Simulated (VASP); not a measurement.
# Cu (Fm-3m) in VASP: single point with PBEsol+D3(BJ)

Aim: the single point of Cu with PBEsol+D3(BJ).

All numbers are computed with VASP 6.6.1; they aren't measurements. Logs are shortened: lines on timing, memory, paths and dates and some standing lists are left out, and cuts for length are marked.

### 1 The cell of the first run

The structure is cubic, space group Fm-3m (No. 225). The conventional cell has a = 3.510 Å, b = 3.510 Å, c = 3.510 Å, α = 90.00°, β = 90.00°, γ = 90.00°. Within 3.3 Å of Cu (site symmetry m-3m) lie 12 Cu at 2.48 Å.

### 2 Single point, PBEsol+D3(BJ)

Contents of INCAR:

```
SYSTEM = Cu
  PREC = Accurate
  ENCUT = 600
  EDIFF = 1E-6
  ISMEAR = 0
  SIGMA = 0.1
  LREAL = .FALSE.
  LASPH = .TRUE.
  NELM = 120
  ALGO = Normal
  ISIF = 2
  LWAVE = .FALSE.
  LCHARG = .FALSE.
  GGA = PS
  IVDW = 12
  NBANDS = 12
  GGA_COMPAT = .FALSE.
```

Contents of KPOINTS:

```
regular mesh
0
G
  20 20 20
  0 0 0
```

Contents of POSCAR:

```
Cu
1.0
    0.0000000000      1.7550411952      1.7550411952
    1.7550411952      0.0000000000      1.7550411952
    1.7550411952      1.7550411952      0.0000000000
Cu
1
Direct
    0.0000000000      0.0000000000      0.0000000000
```

Potentials or basis: VASP PAW PBE potentials, release 64 (Cu).

On the command line:

```bash
cat potpaw_PBE.64/Cu/POTCAR > POTCAR
mpirun -np 1 vasp_std > vasp.out
```

OUTCAR:

```text
SYSTEM = Cu
   PREC = Accurate
   ENCUT = 600
   EDIFF = 1E-6
   ISMEAR = 0
   LREAL = .FALSE.
   LASPH = .TRUE.
   NELM = 120
   ISIF = 2
   GGA = PS
   IVDW = 12
 IVDW          = 12

 ion  position               nearest neighbor table
   1  0.000  0.000  0.000-

  LATTYP: Found a face centered cubic cell.
 ALAT       =     3.5100823904

  Lattice vectors:

 A1 = (   0.0000000000,   1.7550411952,   1.7550411952)
 A2 = (   1.7550411952,   0.0000000000,   1.7550411952)
 A3 = (   1.7550411952,   1.7550411952,   0.0000000000)

Analysis of symmetry for initial positions (statically):
=====================================================================
 Subroutine PRICEL returns:
 Original cell was already a primitive cell.

 Routine SETGRP: Setting up the symmetry group for a
 face centered cubic supercell.

 Subroutine GETGRP returns: Found 48 space group operations
 (whereof 48 operations were pure point group operations)
 out of a pool of 48 trial point group operations.

The static configuration has the point symmetry O_h .

Analysis of symmetry for dynamics (positions and initial velocities):
=====================================================================
 Subroutine PRICEL returns:
 Original cell was already a primitive cell.

 Routine SETGRP: Setting up the symmetry group for a
 face centered cubic supercell.

 Subroutine GETGRP returns: Found 48 space group operations
 (whereof 48 operations were pure point group operations)
 out of a pool of 48 trial point group operations.

The dynamic configuration has the point symmetry O_h .

 Subroutine INISYM returns: Found 48 space group operations
 (whereof 48 operations are pure point group operations),
 and found     1 'primitive' translations

----------------------------------------------------------------------------------------

                                     Primitive cell

  volume of cell :      10.8116

  direct lattice vectors                    reciprocal lattice vectors
     0.000000000  1.755041195  1.755041195    -0.284893598  0.284893598  0.284893598
     1.755041195  0.000000000  1.755041195     0.284893598 -0.284893598  0.284893598
     1.755041195  1.755041195  0.000000000     0.284893598  0.284893598 -0.284893598

  length of vectors
     2.482003061  2.482003061  2.482003061     0.493450186  0.493450186  0.493450186

  position of ions in fractional coordinates (direct lattice)
     0.000000000  0.000000000  0.000000000

  ion indices of the primitive-cell ions
   primitive index   ion index
                 1           1

----------------------------------------------------------------------------------------

 KPOINTS: regular mesh

Automatic generation of k-mesh.
 Grid dimensions read from file:
 generate k-points for:   20   20   20

 Generating k-lattice:

  Cartesian coordinates                     Fractional coordinates (reciprocal lattice)
    -0.014244680  0.014244680  0.014244680     0.050000000  0.000000000  0.000000000
     0.014244680 -0.014244680  0.014244680     0.000000000  0.050000000  0.000000000
     0.014244680  0.014244680 -0.014244680     0.000000000  0.000000000  0.050000000

  Length of vectors
     0.024672509  0.024672509  0.024672509

  Shift w.r.t. Gamma in fractional coordinates (k-lattice)
     0.000000000  0.000000000  0.000000000

 Subroutine IBZKPT returns following result:
 ===========================================

 Found    256 irreducible k-points:

 Following reciprocal coordinates:
            Coordinates               Weight
  0.000000  0.000000  0.000000      1.000000
  0.050000  0.000000  0.000000      8.000000
  0.100000  0.000000  0.000000      8.000000
  0.150000  0.000000  0.000000      8.000000
  0.200000  0.000000  0.000000      8.000000
  0.250000  0.000000  0.000000      8.000000
[... 16 lines left out ...]
 -0.400000  0.050000  0.000000     24.000000
 -0.350000  0.050000  0.000000     24.000000
 [... further k-points ...]
   k-points           NKPTS =    256   k-points in BZ     NKDIM =    256   number of bands    NBANDS=     12
   number of dos      NEDOS =    301   number of ions     NIONS =      1
   total plane-waves  NPLWV =   8000
   dimension x,y,z NGX =    20 NGY =   20 NGZ =   20
   dimension x,y,z NGXF=    40 NGYF=   40 NGZF=   40
   ions per type =               1
   NGX,Y,Z   is equivalent  to a cutoff of  13.40, 13.40, 13.40 a.u.
   NGXF,Y,Z  is equivalent  to a cutoff of  26.79, 26.79, 26.79 a.u.
 SYSTEM =  Cu
   PREC   = accura    normal or accurate (medium, high low for compatibility)
   ISTART =      0    job   : 0-new  1-cont  2-samecut
   ICHARG =      2    charge: 1-file 2-atom 10-const
   ISPIN  =      1    spin polarized calculation?
   LNONCOLLINEAR =      F non collinear calculations
   LSORBIT =      F    spin-orbit coupling
   LASPH  =      T    aspherical Exc in radial PAW
   ENCUT  =  600.0 eV  44.10 Ry    6.64 a.u.   4.96  4.96  4.96*2*pi/ulx,y,z
   NELM   =    120;   NELMIN=  2; NELMDL= -5     # of ELM steps
   EDIFF  = 0.1E-05   stopping-criterion for ELM
   LREAL  =      F    real-space projection
   EDIFFG = 0.1E-04   stopping-criterion for IOM
   NSW    =      0    number of steps for IOM
   IBRION =     -1    ionic relax: 0-MD 1-quasi-New 2-CG
   NFREE  =      0    steps in history (QN), initial steepest desc. (CG)
   ISIF   =      2    stress and relaxation
   ISYM   =      2    0-nonsym 1-usesym 2-fastsym
   POTIM  = 0.5000    time-step for ionic-motion
   TEBEG  =    0.0;   TEEND  =   0.0 temperature during run
   PSTRESS=    0.0 pullay stress
   NELECT =      11.0000    total number of electrons
   NUPDOWN=      -1.0000    fix difference up-down
   EMIN   =  10.00;   EMAX   =-10.00  energy-range for DOS
   EFERMI =   0.00;   METHOD = LEGACY
   ISMEAR =     0;   SIGMA  =   0.10  broadening in eV -4-tet -1-fermi 0-gaus
   EFERMI_NEDOS =   21; number of points for ismear=-14 and -15
   IALGO  =     38    algorithm
   IMIX   =      4    mixing-type and parameters
     AMIX     =   0.40;   BMIX     =  1.00
     AMIX_MAG =   1.60;   BMIX_MAG =  1.00
  volume/ion in A,a.u.               =      10.81        72.96
  Fermi-wavevector in a.u.,A,eV,Ry     =   1.646551  3.111529 36.887147  2.711129
  Thomas-Fermi vector in A             =   2.736160
   LORBIT       =      0    0 simple, 1 ext, 2 COOP (PROOUT), +10 PAW based schemes
   GGA     = PS    functional components
   LHFCALC =     F    Hartree Fock is set to
   AEXX    =    0.0000 exact exchange contribution
   IVDW    =    12    specifies the selected vdW correction
   LEPSILON=     F    determine dielectric tensor
   LRPA    =     F    only Hartree local field effects (RPA)
 non-spin polarized calculation
 Gauss-broadening in eV      SIGMA  =   0.10
  energy-cutoff  :      600.00
  volume of cell :       10.81
 maximum number of plane-waves:       371
   NGX =  9   NGY =  9   NGZ =  9

 number of electron      10.9999994 magnetization

 Free energy of the ion-electron system (eV)
  ---------------------------------------------------
  ext. energy  EPLUGINS =         0.00000000
  ---------------------------------------------------
  free energy    TOTEN  =        -4.29465222 eV

  energy without entropy =       -4.29338326  energy(sigma->0) =       -4.29401774

 E-fermi :   8.5188     XC(G=0): -13.4320

 val. band max:        8.5067107206   @ k =  -0.4500   0.1000   0.0000
 cond. band min:       8.5370542368   @ k =   0.5000   0.2500   0.1000
 fundamental gap:      0.0303435162
 Fermi energy:         8.5188117169

 k-point     1 :       0.0000    0.0000    0.0000
  band No.  band energies     occupation
      1      -1.5413      2.00000
      2       5.2322      2.00000
      3       5.2322      2.00000
      4       5.2322      2.00000
      5       6.1864      2.00000
      6       6.1864      2.00000
      7      31.8289      0.00000
      8      35.1426      0.00000
      9      35.1426      0.00000
     10      35.1426      0.00000
     11      37.7247      0.00000
     12      37.7247      0.00000

 k-point     2 :       0.0500    0.0000    0.0000
  band No.  band energies     occupation
      1      -1.4441      2.00000
      2       5.2093      2.00000
      3       5.2522      2.00000
      4       5.2522      2.00000
      5       6.1781      2.00000
      6       6.1781      2.00000
      7      31.4151      0.00000
      8      33.7773      0.00000
      9      34.8338      0.00000
     10      34.8338      0.00000
     11      38.1612      0.00000
     12      38.1612      0.00000

 k-point     3 :       0.1000    0.0000    0.0000
  band No.  band energies     occupation
      1      -1.1552      2.00000
      2       5.1458      2.00000
      3       5.3057      2.00000
      4       5.3057      2.00000
      5       6.1594      2.00000
      6       6.1594      2.00000
      7      29.5706      0.00000
      8      32.8446      0.00000
      9      34.2335      0.00000
     10      34.2335      0.00000
     11      39.0999      0.00000
     12      39.0999      0.00000
[... 286 lines left out ...]
 k-point    23 :      -0.4000    0.0500    0.0000
  band No.  band energies     occupation
      1       2.8172      2.00000
      2       5.2034      2.00000
      3       5.2579      2.00000
      4       5.9732      2.00000
      5       6.6924      2.00000
      6       7.1589      2.00000
      7      14.4337      0.00000
      8      29.3231      0.00000
      9      31.3392      0.00000
     10      32.3647      0.00000
     11      35.2045      0.00000
     12      36.6658      0.00000

 k-point    24 :      -0.3500    0.0500    0.0000
  band No.  band energies     occupation
      1       2.4615      2.00000
      2       5.2619      2.00000
      3       5.3086      2.00000
      4       5.4035      2.00000
      5       6.5434      2.00000
      6       6.8554      2.00000
      7      16.3435      0.00000
      8      29.3088      0.00000
      9      31.7064      0.00000
     10      33.1545      0.00000
     11      35.2649      0.00000
     12      37.1516      0.00000

 [... further k-points ...]

------------------------ aborting loop because EDIFF is reached ----------------------------------------

 Edisp (eV)   -0.57299

 E8    (eV) :    -0.3738

  FORCE on cell =-STRESS in cart. coord.  units (eV):
  Direction    XX          YY          ZZ          XY          YZ          ZX
  --------------------------------------------------------------------------------------
  -------------------------------------------------------------------------------------
  Total       0.05470     0.05470     0.05470     0.00000     0.00000     0.00000
  in kB       8.10667     8.10667     8.10667     0.00000     0.00000     0.00000
  external pressure =        8.11 kB  Pullay stress =        0.00 kB

 VOLUME and BASIS-vectors are now :
 -----------------------------------------------------------------------------
  energy-cutoff  :      600.00
  volume of cell :       10.81
      direct lattice vectors                 reciprocal lattice vectors
     0.000000000  1.755041195  1.755041195    -0.284893598  0.284893598  0.284893598
     1.755041195  0.000000000  1.755041195     0.284893598 -0.284893598  0.284893598
     1.755041195  1.755041195  0.000000000     0.284893598  0.284893598 -0.284893598

 POSITION                                       TOTAL-FORCE (eV/Angst)
 -----------------------------------------------------------------------------------
      0.00000      0.00000      0.00000         0.000000      0.000000      0.000000
 -----------------------------------------------------------------------------------
    total drift:                                0.000000      0.000000      0.000000

  FREE ENERGIE OF THE ION-ELECTRON SYSTEM (eV)
  ---------------------------------------------------
  free  energy   TOTEN  =        -4.8676380468 eV

  energy  without entropy=       -4.8663690827  energy(sigma->0) =       -4.86700356
```

It took 26 s on 1 thread of Intel Xeon (Emerald Rapids), shared host; peak memory 0.17 GiB.

Results:

```yaml
Free_energy: -4.8676 eV
Pressure: 0.8 GPa
Band_gap_on_the_k_mesh: zero (an odd number of electrons rules out a gap without spin polarisation)
Dispersion_energy_per_atom: -0.573 eV
```

Levels at points of the mesh, in eV from the Fermi level:
```tsv
k point	band 2	band 3	band 4	band 5	band 6	band 7	band 8	band 9	band 10	band 11
(0.00, 0.00, 0.00)	-3.29	-3.29	-3.29	-2.33	-2.33	23.31	26.62	26.62	26.62	29.21
(0.50, 0.00, 0.00)	-3.32	-3.32	-1.68	-1.68	-1.28	4.23	21.76	23.45	23.45	26.36
(0.50, 0.50, 0.00)	-4.89	-1.70	-1.52	-1.52	1.41	7.76	13.76	13.76	18.51	21.78
```

Caveat: the PAW data sets were made with another functional, which shifts forces and pressure a little.

The gap in the log of VASP goes by the Fermi energy; the results here count the filled bands.